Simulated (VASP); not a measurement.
# TiO2 (I4_1/amd) in VASP: notebook

The runs below take TiO2 through single point, with LDA.

Program: VASP 6.6.1. These are calculated values, not measurements. Logs are shortened: lines on timing, memory, paths and dates and some standing lists are left out, and cuts for length are marked.

## (1) The cell of the first run

It takes space group I4_1/amd (No. 141, tetragonal). Conventional cell: a = 3.740 Å, b = 3.740 Å, c = 9.459 Å, α = 90.00°, β = 90.00°, γ = 90.00°. Ti (site symmetry -4m2) has 6 O at 1.91 to 1.97 Å within 2.5 Å. Within 2.5 Å of O (site symmetry 2mm) lie 3 Ti at 1.91 to 1.97 Å and 2 O at 2.44 Å.

## (2) Single point, LDA

The input, INCAR:

```
ALGO = Normal ; EDIFF = 1E-6
ENCUT = 600 ; GGA = CA
GGA_COMPAT = False ; ISIF = 2
ISMEAR = 0 ; LASPH = True
LCHARG = True ; LELF = True
LREAL = False ; LVHAR = True
LWAVE = False ; NBANDS = 33
NELM = 120 ; PREC = Accurate
SIGMA = 0.02
```

The input, KPOINTS:

```
k-points
0
Gamma
  10 10 10
```

The input, POSCAR:

```
TiO2
1.0
   -1.8699074422      1.8699074422      4.7294454710
    1.8699074422     -1.8699074422      4.7294454710
    1.8699074422      1.8699074422     -4.7294454710
Ti O
2 4
Direct
    0.0000000000      0.0000000000      0.0000000000
    0.7500000000      0.2500000000      0.5000000000
    0.2079391522      0.2079391522      0.0000000000
    0.9579391522      0.4579391522      0.5000000000
    0.5420608478      0.0420608478      0.5000000000
    0.7920608478      0.7920608478      0.0000000000
```

Potentials or basis: VASP PAW LDA potentials, release 64 (Ti_sv, O).

The run is started by

```console
cat potpaw_LDA.64/Ti_sv/POTCAR potpaw_LDA.64/O/POTCAR > POTCAR
mpirun -np 1 vasp_std > vasp.out
```

OUTCAR:

```text
EDIFF = 1E-6
   ENCUT = 600
   GGA = CA
   ISIF = 2
   ISMEAR = 0
   LASPH = True
   LREAL = False
   NELM = 120
   PREC = Accurate

 ion  position               nearest neighbor table
   1  0.000  0.000  0.000-   4 1.91   5 1.91   5 1.91   4 1.91   3 1.97   6 1.97
   2  0.750  0.250  0.500-   3 1.91   6 1.91   6 1.91   3 1.91   4 1.97   5 1.97
   3  0.208  0.208  0.000-   2 1.91   2 1.91   1 1.97
   4  0.958  0.458  0.500-   1 1.91   1 1.91   2 1.97
   5  0.542  0.042  0.500-   1 1.91   1 1.91   2 1.97
   6  0.792  0.792  0.000-   2 1.91   2 1.91   1 1.97

  LATTYP: Found a body centered tetragonal cell.
 ALAT       =     3.7398148844
 C/A-ratio  =     2.5292404128

  Lattice vectors:

 A1 = (  -1.8699074422,   1.8699074422,   4.7294454710)
 A2 = (   1.8699074422,  -1.8699074422,   4.7294454710)
 A3 = (   1.8699074422,   1.8699074422,  -4.7294454710)

Analysis of symmetry for initial positions (statically):
=====================================================================
 Subroutine PRICEL returns:
 Original cell was already a primitive cell.

 Routine SETGRP: Setting up the symmetry group for a
 body centered tetragonal supercell.

 Subroutine GETGRP returns: Found 16 space group operations
 (whereof  8 operations were pure point group operations)
 out of a pool of 16 trial point group operations.

The static configuration has the point symmetry D_2d.
 The point group associated with its full space group is D_4h.

Analysis of symmetry for dynamics (positions and initial velocities):
=====================================================================
 Subroutine PRICEL returns:
 Original cell was already a primitive cell.

 Routine SETGRP: Setting up the symmetry group for a
 body centered tetragonal supercell.

 Subroutine GETGRP returns: Found 16 space group operations
 (whereof  8 operations were pure point group operations)
 out of a pool of 16 trial point group operations.

The dynamic configuration has the point symmetry D_2d.
 The point group associated with its full space group is D_4h.

 Subroutine INISYM returns: Found 16 space group operations
 (whereof  8 operations are pure point group operations),
 and found     1 'primitive' translations

----------------------------------------------------------------------------------------

                                     Primitive cell

  volume of cell :      66.1470

  direct lattice vectors                    reciprocal lattice vectors
    -1.869907442  1.869907442  4.729445471     0.000000000  0.267392914  0.105720640
     1.869907442 -1.869907442  4.729445471     0.267392914  0.000000000  0.105720640
     1.869907442  1.869907442 -4.729445471     0.267392914  0.267392914  0.000000000

  length of vectors
     5.418557202  5.418557202  5.418557202     0.287534040  0.287534040  0.378150686

  position of ions in fractional coordinates (direct lattice)
     0.000000000  0.000000000  0.000000000
     0.750000000  0.250000000  0.500000000
     0.207939152  0.207939152  0.000000000
     0.957939152  0.457939152  0.500000000
     0.542060848  0.042060848  0.500000000
     0.792060848  0.792060848  0.000000000

  ion indices of the primitive-cell ions
   primitive index   ion index
                 1           1
                 2           2
                 3           3
                 4           4
                 5           5
                 6           6

----------------------------------------------------------------------------------------

 KPOINTS: k-points

Automatic generation of k-mesh.
 Grid dimensions read from file:
 generate k-points for:   10   10   10

 Generating k-lattice:

  Cartesian coordinates                     Fractional coordinates (reciprocal lattice)
     0.000000000  0.026739291  0.010572064     0.100000000  0.000000000 -0.000000000
     0.026739291  0.000000000  0.010572064     0.000000000  0.100000000 -0.000000000
     0.026739291  0.026739291  0.000000000     0.000000000  0.000000000  0.100000000

  Length of vectors
     0.028753404  0.028753404  0.037815069

  Shift w.r.t. Gamma in fractional coordinates (k-lattice)
     0.000000000  0.000000000  0.000000000

 Subroutine IBZKPT returns following result:
 ===========================================

 Found    102 irreducible k-points:

 Following reciprocal coordinates:
            Coordinates               Weight
  0.000000  0.000000  0.000000      1.000000
  0.100000 -0.000000  0.000000      8.000000
  0.200000 -0.000000  0.000000      8.000000
  0.300000  0.000000  0.000000      8.000000
  0.400000  0.000000  0.000000      8.000000
  0.500000 -0.000000  0.000000      4.000000
[... 16 lines left out ...]
  0.300000  0.300000  0.000000      8.000000
  0.400000  0.300000  0.000000     16.000000
 [... further k-points ...]
   k-points           NKPTS =    102   k-points in BZ     NKDIM =    102   number of bands    NBANDS=     33
   number of dos      NEDOS =    301   number of ions     NIONS =      6
   total plane-waves  NPLWV = 110592
   dimension x,y,z NGX =    48 NGY =   48 NGZ =   48
   dimension x,y,z NGXF=    96 NGYF=   96 NGZF=   96
   ions per type =               2   4
   NGX,Y,Z   is equivalent  to a cutoff of  14.73, 14.73, 14.73 a.u.
   NGXF,Y,Z  is equivalent  to a cutoff of  29.45, 29.45, 29.45 a.u.
 SYSTEM =  unknown system
   PREC   = accura    normal or accurate (medium, high low for compatibility)
   ISTART =      0    job   : 0-new  1-cont  2-samecut
   ICHARG =      2    charge: 1-file 2-atom 10-const
   ISPIN  =      1    spin polarized calculation?
   LNONCOLLINEAR =      F non collinear calculations
   LSORBIT =      F    spin-orbit coupling
   LASPH  =      T    aspherical Exc in radial PAW
   ENCUT  =  600.0 eV  44.10 Ry    6.64 a.u.  10.82 10.82 10.82*2*pi/ulx,y,z
   NELM   =    120;   NELMIN=  2; NELMDL= -5     # of ELM steps
   EDIFF  = 0.1E-05   stopping-criterion for ELM
   LREAL  =      F    real-space projection
   EDIFFG = 0.1E-04   stopping-criterion for IOM
   NSW    =      0    number of steps for IOM
   IBRION =     -1    ionic relax: 0-MD 1-quasi-New 2-CG
   NFREE  =      0    steps in history (QN), initial steepest desc. (CG)
   ISIF   =      2    stress and relaxation
   ISYM   =      2    0-nonsym 1-usesym 2-fastsym
   POTIM  = 0.5000    time-step for ionic-motion
   TEBEG  =    0.0;   TEEND  =   0.0 temperature during run
   PSTRESS=    0.0 pullay stress
   NELECT =      48.0000    total number of electrons
   NUPDOWN=      -1.0000    fix difference up-down
   EMIN   =  10.00;   EMAX   =-10.00  energy-range for DOS
   EFERMI =   0.00;   METHOD = LEGACY
   ISMEAR =     0;   SIGMA  =   0.02  broadening in eV -4-tet -1-fermi 0-gaus
   EFERMI_NEDOS =   21; number of points for ismear=-14 and -15
   IALGO  =     38    algorithm
   IMIX   =      4    mixing-type and parameters
     AMIX     =   0.40;   BMIX     =  1.00
     AMIX_MAG =   1.60;   BMIX_MAG =  1.00
  volume/ion in A,a.u.               =      11.02        74.40
  Fermi-wavevector in a.u.,A,eV,Ry     =   1.471132  2.780037 29.446145  2.164231
  Thomas-Fermi vector in A             =   2.586305
   LORBIT       =      0    0 simple, 1 ext, 2 COOP (PROOUT), +10 PAW based schemes
   GGA     = CA    functional components
   LHFCALC =     F    Hartree Fock is set to
   AEXX    =    0.0000 exact exchange contribution
   IVDW    =     0    specifies the selected vdW correction
   LEPSILON=     F    determine dielectric tensor
   LRPA    =     F    only Hartree local field effects (RPA)
 non-spin polarized calculation
 Gauss-broadening in eV      SIGMA  =   0.02
  energy-cutoff  :      600.00
  volume of cell :       66.15
 maximum number of plane-waves:      2258
 NGX is ok and might be reduce to    48
   NGX = 21   NGY = 21   NGZ = 21

 number of electron      47.9999997 magnetization

 Free energy of the ion-electron system (eV)
  ---------------------------------------------------
  ext. energy  EPLUGINS =         0.00000000
  ---------------------------------------------------
  free energy    TOTEN  =       -58.84536242 eV

  energy without entropy =      -58.84536242  energy(sigma->0) =      -58.84536242

 E-fermi :   3.4677     XC(G=0): -11.4928

 val. band max:        3.3598566751   @ k =  -0.4000   0.4000   0.0000
 cond. band min:       5.4364555597   @ k =   0.0000   0.0000   0.0000
 fundamental gap:      2.0765988846
 Fermi energy:         3.4677410002

 k-point     1 :       0.0000    0.0000    0.0000
  band No.  band energies     occupation
      1     -52.1776      2.00000
      2     -52.1041      2.00000
      3     -29.1045      2.00000
      4     -28.8266      2.00000
      5     -28.8266      2.00000
      6     -28.7440      2.00000
[... 25 lines left out ...]
     32       8.9564      0.00000
     33       8.9964      0.00000

 k-point     2 :       0.1000   -0.0000    0.0000
  band No.  band energies     occupation
      1     -52.1760      2.00000
      2     -52.1051      2.00000
      3     -29.1012      2.00000
      4     -28.8419      2.00000
      5     -28.8277      2.00000
      6     -28.7504      2.00000
[... 25 lines left out ...]
     32       9.0328      0.00000
     33       9.3017      0.00000

 k-point     3 :       0.2000   -0.0000    0.0000
  band No.  band energies     occupation
      1     -52.1715      2.00000
      2     -52.1082      2.00000
      3     -29.0928      2.00000
      4     -28.8804      2.00000
      5     -28.8304      2.00000
      6     -28.7654      2.00000
[... 25 lines left out ...]
     32       9.3768      0.00000
     33       9.7248      0.00000

 k-point     4 :       0.3000    0.0000    0.0000
  band No.  band energies     occupation
      1     -52.1652      2.00000
      2     -52.1127      2.00000
      3     -29.0828      2.00000
      4     -28.9269      2.00000
      5     -28.8334      2.00000
      6     -28.7795      2.00000
[... 673 lines left out ...]
     32      10.1496      0.00000
     33      10.2824      0.00000

 k-point    23 :       0.3000    0.3000    0.0000
  band No.  band energies     occupation
      1     -52.1497      2.00000
      2     -52.1244      2.00000
      3     -29.0520      2.00000
      4     -28.9867      2.00000
      5     -28.8807      2.00000
      6     -28.8257      2.00000
[... 25 lines left out ...]
     32      10.1387      0.00000
     33      10.9740      0.00000

 k-point    24 :       0.4000    0.3000    0.0000
  band No.  band energies     occupation
      1     -52.1451      2.00000
      2     -52.1276      2.00000
      3     -29.0560      2.00000
      4     -29.0115      2.00000
      5     -28.8829      2.00000
      6     -28.8447      2.00000
[... 25 lines left out ...]
     32      10.1375      0.00000
     33      11.0737      0.00000

 [... further k-points ...]

------------------------ aborting loop because EDIFF is reached ----------------------------------------

  FORCE on cell =-STRESS in cart. coord.  units (eV):
  Direction    XX          YY          ZZ          XY          YZ          ZX
  --------------------------------------------------------------------------------------
  -------------------------------------------------------------------------------------
  Total        0.3710812      0.3710812      0.3673441      0.0000000      0.0000000      0.0000000
  in kB        8.9881261      8.9881261      8.8976070      0.0000000      0.0000000      0.0000000
  external PRESSURE =       8.9579531 kB  Pullay stress =       0.0000000 kB

 VOLUME and BASIS-vectors are now :
 -----------------------------------------------------------------------------
  energy-cutoff  :      600.00
  volume of cell :       66.15
      direct lattice vectors                 reciprocal lattice vectors
    -1.869907442  1.869907442  4.729445471     0.000000000  0.267392914  0.105720640
     1.869907442 -1.869907442  4.729445471     0.267392914  0.000000000  0.105720640
     1.869907442  1.869907442 -4.729445471     0.267392914  0.267392914  0.000000000

 POSITION                                       TOTAL-FORCE (eV/Angst)
 -----------------------------------------------------------------------------------
      0.00000      0.00000      0.00000        -0.000000     -0.000000      0.000000
     -0.00000      1.86991      2.36472        -0.000000     -0.000000      0.000000
      0.00000      0.00000      1.96687        -0.000000      0.000000      0.032161
      0.00000      1.86991      4.33160         0.000000     -0.000000      0.032161
     -0.00000      1.86991      0.39785         0.000000     -0.000000     -0.032161
      0.00000      0.00000      7.49202        -0.000000      0.000000     -0.032161
 -----------------------------------------------------------------------------------
    total drift:                               -0.000000     -0.000000      0.000000

  FREE ENERGIE OF THE ION-ELECTRON SYSTEM (eV)
  ---------------------------------------------------
  free  energy   TOTEN  =       -58.8453624203 eV

  energy  without entropy=      -58.8453624203  energy(sigma->0) =      -58.84536242
```

Wall time 17 min (1 thread of Oxide Virtual Turin-like, shared host); peak memory 0.37 GiB.

Results:

```yaml
Free_energy: -58.8454 eV
Pressure: 0.9 GPa
Largest_force: 0.032 eV/Å
Band_gap_on_the_k_mesh: 2.08 eV (least direct gap 2.42 eV)
```

Forces on the atoms (eV/Å):
```
Ti   0.000  0.000  0.000
Ti   0.000  0.000  0.000
O    0.000  0.000  0.032
O    0.000  0.000  0.032
O    0.000  0.000 -0.032
O    0.000  0.000 -0.032
```

Levels at points of the mesh, in eV from the valence-band top:
```tsv
k point	band 20	band 21	band 22	band 23	band 24	band 25	band 26	band 27	band 28	band 29
(0.00, 0.00, 0.00)	-0.78	-0.76	-0.76	-0.50	-0.50	2.08	2.88	4.11	4.11	4.13
(0.50, 0.00, 0.00)	-2.08	-2.04	-1.02	-0.81	-0.65	3.29	3.64	3.65	3.76	4.43
(0.50, 0.50, 0.00)	-2.75	-2.17	-2.17	-0.03	-0.03	3.41	3.41	3.93	3.93	5.08
(0.50, 0.50, 0.50)	-1.39	-1.28	-1.28	-0.10	-0.10	2.46	2.46	3.87	3.87	4.37
```

## (3) Single point, LDA

The input, INCAR:

```
SYSTEM = TiO2
  ALGO = Normal
  EDIFF = 1E-6
  ENCUT = 600
  GGA = CA
  GGA_COMPAT = .False.
  ISIF = 2
  ISMEAR = 0
  LASPH = .True.
  LCHARG = .False.
  LREAL = .False.
  LWAVE = .False.
  NBANDS = 33
  NELM = 120
  PREC = Accurate
  SIGMA = 0.02
```

The input, KPOINTS:

```
k-points
0
Gamma
  10 10 10
  0 0 0
```

POSCAR is that of step 2.

Potentials or basis: VASP PAW LDA potentials, release 64 (Ti_sv, O).

The run is started by

```console
cat potpaw_LDA.64/Ti_sv/POTCAR potpaw_LDA.64/O/POTCAR > POTCAR
mpirun -np 1 vasp_std > vasp.out
```

Run time: 20 min. Hardware: 1 thread of Oxide Virtual Turin-like, shared host; peak memory 0.36 GiB.

It converged, with:

- Free energy: -58.8454 eV
- Pressure: 0.9 GPa
- Largest force: 0.032 eV/Å
- Band gap on the k mesh: 2.08 eV (least direct gap 2.42 eV)

Forces in eV/Å, atoms in the order of the input:
```
Ti   0.000  0.000  0.000
Ti   0.000  0.000  0.000
O    0.000  0.000  0.032
O    0.000  0.000  0.032
O    0.000  0.000 -0.032
O    0.000  0.000 -0.032
```

Levels at points of the mesh, in eV from the valence-band top:
```tsv
k point	band 21	band 22	band 23	band 24	band 25	band 26	band 27	band 28
(0.00, 0.00, 0.00)	-0.76	-0.76	-0.50	-0.50	2.08	2.88	4.11	4.11
(0.50, 0.00, 0.00)	-2.04	-1.02	-0.81	-0.65	3.29	3.64	3.65	3.76
(0.50, 0.50, 0.00)	-2.17	-2.17	-0.03	-0.03	3.41	3.41	3.93	3.93
(0.50, 0.50, 0.50)	-1.28	-1.28	-0.10	-0.10	2.46	2.46	3.87	3.87
```

A k mesh can miss the band edges.
